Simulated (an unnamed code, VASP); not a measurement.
# Two plane-wave programs on Re

```
Re
1.0
     0.00000    1.92706    1.92706
     1.92706    0.00000    1.92706
     1.92706    1.92706    0.00000
Re
1
Direct
  0.00000 0.00000 0.00000
```

Alike in both runs: task single point; functional r2SCAN; k mesh 18 × 18 × 18; occupations gaussian, width 0.1 eV; no spin polarisation.

```csv
,VASP,unnamed code
version,VASP 6.6.1,unnamed code
potentials or method,"VASP PAW PBE potentials, release 64 (Re)","scalar-relativistic, plane waves, PAW"
plane-wave cutoff (eV),520,500
valence electrons in the cell,7,15
```

The unnamed code gave:

* gap on the k mesh at the Fermi level (eV): none
* pressure (GPa): 12.6

Q: Which values does VASP return?

A: gap on the k mesh at the Fermi level (eV): none; pressure (GPa): 12.8.

VASP's potentials were made for PBE, not for r2SCAN. A gap of «none» marks a metal or a gap that the smearing closes. With one functional, cell and mesh, what is left measures potentials, basis and numerics. VASP's potentials hold 7 valence electrons a cell and the unnamed code's 15, so a difference there can come from the potentials and not from the codes.

Neither program's run includes spin-orbit coupling.

Cost of the runs:

|  | VASP | unnamed code |
| --- | --- | --- |
| wall time | not given | 4 s |
| run on | 1 core | 1 thread |
| processor | Intel Xeon 8481C | Arm Neoverse V2 |
| launch command | `mpirun -np 1 vasp_std > vasp.out` | `dft run input.yaml --threads 1 --pin off --max-ram 2560MiB --backend cpu --events-out ev --progress --plain --runs-dir out` |

Each run was timed once on a host shared with other jobs, which can slow it. A time includes anything else that the run computed. The unnamed code was a development build.
